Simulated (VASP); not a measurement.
# CoSn3 (Pm-3m) in VASP: a series of runs, part 2 of 3

VASP 6.6.1.

## 4. Single point, r2SCAN

Input file POSCAR:

```
CoSn3
1.0
    4.4935679012      0.0000000000      0.0000000000
    0.0000000000      4.4935679012      0.0000000000
    0.0000000000      0.0000000000      4.4935679012
Sn Co
3 1
Direct
    0.0000000000      0.5000000000      0.5000000000
    0.5000000000      0.0000000000      0.5000000000
    0.5000000000      0.5000000000      0.0000000000
    0.0000000000      0.0000000000      0.0000000000
```

Input file INCAR.step1:

```
PREC = Accurate ; ENCUT = 520
ISMEAR = 0 ; SIGMA = 0.1
LREAL = F ; LASPH = T
NELM = 80 ; NBANDS = 34
GGA = PE ; ALGO = Normal
EDIFF = 1E-4 ; LWAVE = T
LCHARG = F
```

Input file INCAR.step2:

```
PREC = Accurate ; ENCUT = 520
EDIFF = 1E-6 ; ISMEAR = 0
SIGMA = 0.1 ; LREAL = F
LASPH = T ; NELM = 80
ALGO = Normal ; ISIF = 2
LWAVE = F ; LCHARG = F
METAGGA = R2SCAN ; LMIXTAU = T
NBANDS = 34 ; ISTART = 1
```

Input file KPOINTS:

```
Automatic mesh
0
Gamma
  10 10 10
```

Potentials or basis: VASP PAW PBE potentials, release 64 (Sn_d, Co).

The run is started by

```sh
> cat potpaw_PBE.64/Sn_d/POTCAR potpaw_PBE.64/Co/POTCAR > POTCAR
> cp INCAR.step1 INCAR
> mpirun -np 1 vasp_std > vasp.out
> cp INCAR.step2 INCAR
> mpirun -np 1 vasp_std > vasp.out
```

OUTCAR:

```text
PREC = Accurate
   ENCUT = 520
   EDIFF = 1E-6
   ISMEAR = 0
   LREAL = F
   LASPH = T
   NELM = 80
   ISIF = 2
   METAGGA = R2SCAN
   ISTART = 1

 ion  position               nearest neighbor table
   1  0.000  0.500  0.500-   2 3.18   3 3.18   4 3.18   3 3.18   4 3.18   2 3.18   4 3.18   4 3.18
                             2 3.18   3 3.18   3 3.18   2 3.18
   2  0.500  0.000  0.500-   1 3.18   3 3.18   4 3.18   3 3.18   4 3.18   1 3.18   3 3.18   3 3.18
                             1 3.18   4 3.18   4 3.18   1 3.18
   3  0.500  0.500  0.000-   1 3.18   2 3.18   4 3.18   1 3.18   2 3.18   2 3.18   4 3.18   2 3.18
                             1 3.18   4 3.18   1 3.18   4 3.18
   4  0.000  0.000  0.000-   1 3.18   2 3.18   3 3.18   1 3.18   2 3.18   1 3.18   3 3.18   1 3.18
                             2 3.18   3 3.18   2 3.18   3 3.18

  LATTYP: Found a simple cubic cell.
 ALAT       =     4.4935679012

  Lattice vectors:

 A1 = (   4.4935679012,   0.0000000000,   0.0000000000)
 A2 = (   0.0000000000,   4.4935679012,   0.0000000000)
 A3 = (   0.0000000000,   0.0000000000,   4.4935679012)

Analysis of symmetry for initial positions (statically):
=====================================================================
 Subroutine PRICEL returns:
 Original cell was already a primitive cell.

 Routine SETGRP: Setting up the symmetry group for a
 simple cubic supercell.

 Subroutine GETGRP returns: Found 48 space group operations
 (whereof 48 operations were pure point group operations)
 out of a pool of 48 trial point group operations.

The static configuration has the point symmetry O_h .

Analysis of symmetry for dynamics (positions and initial velocities):
=====================================================================
 Subroutine PRICEL returns:
 Original cell was already a primitive cell.

 Routine SETGRP: Setting up the symmetry group for a
 simple cubic supercell.

 Subroutine GETGRP returns: Found 48 space group operations
 (whereof 48 operations were pure point group operations)
 out of a pool of 48 trial point group operations.

The dynamic configuration has the point symmetry O_h .

 Subroutine INISYM returns: Found 48 space group operations
 (whereof 48 operations are pure point group operations),
 and found     1 'primitive' translations

----------------------------------------------------------------------------------------

                                     Primitive cell

  volume of cell :      90.7348

  direct lattice vectors                    reciprocal lattice vectors
     4.493567901  0.000000000  0.000000000     0.222540311  0.000000000  0.000000000
     0.000000000  4.493567901  0.000000000     0.000000000  0.222540311  0.000000000
     0.000000000  0.000000000  4.493567901     0.000000000  0.000000000  0.222540311

  length of vectors
     4.493567901  4.493567901  4.493567901     0.222540311  0.222540311  0.222540311

  position of ions in fractional coordinates (direct lattice)
     0.000000000  0.500000000  0.500000000
     0.500000000  0.000000000  0.500000000
     0.500000000  0.500000000  0.000000000
     0.000000000  0.000000000  0.000000000
[... 28 lines left out ...]

 Subroutine IBZKPT returns following result:
 ===========================================

 Found     56 irreducible k-points:

 Following reciprocal coordinates:
            Coordinates               Weight
  0.000000  0.000000  0.000000      1.000000
  0.100000  0.000000  0.000000      6.000000
  0.200000  0.000000  0.000000      6.000000
  0.300000  0.000000  0.000000      6.000000
  0.400000  0.000000  0.000000      6.000000
  0.500000  0.000000  0.000000      3.000000
[... 16 lines left out ...]
  0.200000  0.100000  0.100000     24.000000
  0.300000  0.100000  0.100000     24.000000
 [... further k-points ...]
   k-points           NKPTS =     56   k-points in BZ     NKDIM =     56   number of bands    NBANDS=     34
   number of dos      NEDOS =    301   number of ions     NIONS =      4
   total plane-waves  NPLWV =  46656
   dimension x,y,z NGX =    36 NGY =   36 NGZ =   36
   dimension x,y,z NGXF=    72 NGYF=   72 NGZF=   72
   ions per type =               3   1
   NGX,Y,Z   is equivalent  to a cutoff of  13.32, 13.32, 13.32 a.u.
   NGXF,Y,Z  is equivalent  to a cutoff of  26.64, 26.64, 26.64 a.u.
 SYSTEM =  unknown system
   PREC   = accura    normal or accurate (medium, high low for compatibility)
   ISTART =      1    job   : 0-new  1-cont  2-samecut
   ICHARG =      0    charge: 1-file 2-atom 10-const
   ISPIN  =      1    spin polarized calculation?
   LNONCOLLINEAR =      F non collinear calculations
   LSORBIT =      F    spin-orbit coupling
   LASPH  =      T    aspherical Exc in radial PAW
   ENCUT  =  520.0 eV  38.22 Ry    6.18 a.u.   8.36  8.36  8.36*2*pi/ulx,y,z
   NELM   =     80;   NELMIN=  2; NELMDL=  0     # of ELM steps
   EDIFF  = 0.1E-05   stopping-criterion for ELM
   LREAL  =      F    real-space projection
   EDIFFG = 0.1E-04   stopping-criterion for IOM
   NSW    =      0    number of steps for IOM
   IBRION =     -1    ionic relax: 0-MD 1-quasi-New 2-CG
   NFREE  =      0    steps in history (QN), initial steepest desc. (CG)
   ISIF   =      2    stress and relaxation
   ISYM   =      2    0-nonsym 1-usesym 2-fastsym
   POTIM  = 0.5000    time-step for ionic-motion
   TEBEG  =    0.0;   TEEND  =   0.0 temperature during run
   PSTRESS=    0.0 pullay stress
   NELECT =      51.0000    total number of electrons
   NUPDOWN=      -1.0000    fix difference up-down
   EMIN   =  10.00;   EMAX   =-10.00  energy-range for DOS
   EFERMI =   0.00;   METHOD = LEGACY
   ISMEAR =     0;   SIGMA  =   0.10  broadening in eV -4-tet -1-fermi 0-gaus
   EFERMI_NEDOS =   21; number of points for ismear=-14 and -15
   IALGO  =     38    algorithm
   IMIX   =      4    mixing-type and parameters
     AMIX     =   0.40;   BMIX     =  1.00
     AMIX_MAG =   1.60;   BMIX_MAG =  1.00
  volume/ion in A,a.u.               =      22.68       153.08
  Fermi-wavevector in a.u.,A,eV,Ry     =   1.351057  2.553127 24.835452  1.825354
  Thomas-Fermi vector in A             =   2.478510
   LORBIT       =      0    0 simple, 1 ext, 2 COOP (PROOUT), +10 PAW based schemes
   METAGGA = R2SCAN    functional components
   LHFCALC =     F    Hartree Fock is set to
   AEXX    =    0.0000 exact exchange contribution
   IVDW    =     0    specifies the selected vdW correction
   LEPSILON=     F    determine dielectric tensor
   LRPA    =     F    only Hartree local field effects (RPA)
 non-spin polarized calculation
 Gauss-broadening in eV      SIGMA  =   0.10
  energy-cutoff  :      520.00
  volume of cell :       90.73
 maximum number of plane-waves:      2469
 NGX is ok and might be reduce to    36
   NGX = 17   NGY = 17   NGZ = 17

 number of electron      50.9999989 magnetization

 Free energy of the ion-electron system (eV)
  ---------------------------------------------------
  ext. energy  EPLUGINS =         0.00000000
  ---------------------------------------------------
  free energy    TOTEN  =       -84.60720003 eV

  energy without entropy =      -84.58443748  energy(sigma->0) =      -84.59581875

 E-fermi :   8.5042     XC(G=0): -11.7831

 val. band max:        8.5031876605   @ k =   0.2000   0.1000   0.0000
 cond. band min:       8.5049351244   @ k =   0.5000   0.4000   0.0000
 fundamental gap:      0.0017474638
 Fermi energy:         8.5042142431

 k-point     1 :       0.0000    0.0000    0.0000
  band No.  band energies     occupation
      1     -13.9420      2.00000
      2     -13.9420      2.00000
      3     -13.9420      2.00000
      4     -13.9260      2.00000
      5     -13.7599      2.00000
      6     -13.7599      2.00000
[... 877 lines left out ...]
     33      13.6604      0.00000
     34      15.7565      0.00000

 [... further k-points ...]

------------------------ aborting loop because EDIFF is reached ----------------------------------------

  FORCE on cell =-STRESS in cart. coord.  units (eV):
  Direction    XX          YY          ZZ          XY          YZ          ZX
  --------------------------------------------------------------------------------------
  -------------------------------------------------------------------------------------
  Total       -2.1397217     -2.1397217     -2.1397217      0.0000000     -0.0000000     -0.0000000
  in kB      -37.7827833    -37.7827833    -37.7827833      0.0000000     -0.0000000     -0.0000000
  external PRESSURE =     -37.7827833 kB  Pullay stress =       0.0000000 kB

 VOLUME and BASIS-vectors are now :
 -----------------------------------------------------------------------------
  energy-cutoff  :      520.00
  volume of cell :       90.73
      direct lattice vectors                 reciprocal lattice vectors
     4.493567901  0.000000000  0.000000000     0.222540311  0.000000000  0.000000000
     0.000000000  4.493567901  0.000000000     0.000000000  0.222540311  0.000000000
     0.000000000  0.000000000  4.493567901     0.000000000  0.000000000  0.222540311

 POSITION                                       TOTAL-FORCE (eV/Angst)
 -----------------------------------------------------------------------------------
      0.00000      2.24678      2.24678         0.000000      0.000000      0.000000
      2.24678      0.00000      2.24678         0.000000      0.000000      0.000000
      2.24678      2.24678      0.00000         0.000000      0.000000      0.000000
      0.00000      0.00000      0.00000         0.000000      0.000000      0.000000
 -----------------------------------------------------------------------------------
    total drift:                                0.000000      0.000000      0.000000

  FREE ENERGIE OF THE ION-ELECTRON SYSTEM (eV)
  ---------------------------------------------------
  free  energy   TOTEN  =       -84.6072000331 eV

  energy  without entropy=      -84.5844374767  energy(sigma->0) =      -84.59581875
```

It took 7.1 min on 1 thread of Intel Xeon Platinum 8259CL at 2.50GHz (Skylake/Cascade Lake), shared host; peak memory 0.31 GiB.

Results:

| Item | Value |
| --- | --- |
| Free energy | -84.6072 eV |
| Pressure | -3.8 GPa |
| Band gap on the k mesh | zero (an odd number of electrons rules out a gap without spin polarisation) |

Levels at points of the mesh, in eV from the Fermi level:
| k point | band 22 | band 23 | band 24 | band 25 | band 26 | band 27 | band 28 | band 29 | band 30 | band 31 |
| --- | --- | --- | --- | --- | --- | --- | --- | --- | --- | --- |
| (0.00, 0.00, 0.00) | -0.58 | -0.58 | -0.58 | -0.21 | -0.21 | 0.42 | 3.19 | 3.19 | 3.19 | 4.87 |
| (0.50, 0.00, 0.00) | -0.73 | -0.57 | -0.32 | -0.32 | 0.27 | 0.27 | 0.43 | 0.91 | 2.05 | 5.66 |
| (0.50, 0.50, 0.00) | -0.69 | -0.59 | -0.57 | 0.15 | 0.39 | 1.35 | 1.35 | 1.95 | 1.95 | 3.94 |
| (0.50, 0.50, 0.50) | -4.22 | -0.89 | -0.51 | -0.51 | -0.12 | -0.12 | -0.12 | 7.58 | 7.58 | 8.23 |

Caveat: the cell stands under tension; the PAW data sets were made with another functional, which shifts forces and pressure a little; spin-orbit coupling is left out, which moves the levels of the heavy elements; the run has no spin polarisation. Spin polarisation is off, so any magnetic state and its effect on volume and gap are missing.

(Part 2 of 3 ends here.)
